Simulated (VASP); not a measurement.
## Ir4W: single point with LDA

Crystal: Ir4W.

```
Ir W
1.0
     0.00000    4.43345    4.47341
     2.32350    0.00000    4.47341
     2.32350    4.43345    0.00000
Ir W
4 1
Direct
  0.25800 0.25800 0.74200
  0.65093 0.26197 0.73803
  0.26197 0.65093 0.34907
  0.95337 0.95337 0.04663
  0.64555 0.64555 0.35445
```

```yaml
Program: VASP 6.6.1
Task: single point
Functional: LDA
Potentials_or_basis: VASP PAW LDA potentials, release 64 (Ir, W_sv)
Cutoff: 500 eV
k_mesh: 10 × 10 × 10
Occupations: gaussian, width 0.1 eV
Spin: no spin polarisation
```

```
Pressure               : -10.6 GPa
Largest force          : 0.221 eV/Å
Band gap on the k mesh : zero (bands 25 and 26 overlap by 0.89 eV)
```

Forces on the atoms (eV/Å):
```
Ir   0.000  0.000  0.221
Ir   0.000 -0.169 -0.050
Ir   0.000  0.169 -0.050
Ir   0.000  0.000  0.033
W    0.000  0.000 -0.155
```

Stress tensor (GPa, compression positive):
```
-11.70   0.00   0.00
  0.00 -10.09   0.00
  0.00   0.00  -9.87
```

Levels at points of the mesh, in eV from the Fermi level:
```tsv
k point	band 23	band 24	band 25	band 26	band 27	band 28
(0.00, 0.00, 0.00)	-0.95	-0.23	-0.04	0.32	0.53	1.65
(0.50, 0.00, 0.00)	-0.60	-0.15	0.14	0.34	0.83	1.63
(0.50, 0.50, 0.00)	-1.17	-1.14	-0.24	-0.04	1.20	1.67
(0.50, 0.00, 0.50)	-0.94	-0.76	-0.60	0.18	0.55	0.89
(0.00, 0.50, 0.50)	-0.98	0.11	0.67	0.87	0.96	1.01
```

Wall time 22 min on 1 thread of Oxide Virtual Turin-like Processor (shared host), peak memory 0.5 GiB.

Caveat: the cell stands under tension; spin-orbit coupling is left out, which moves the levels of the heavy elements.
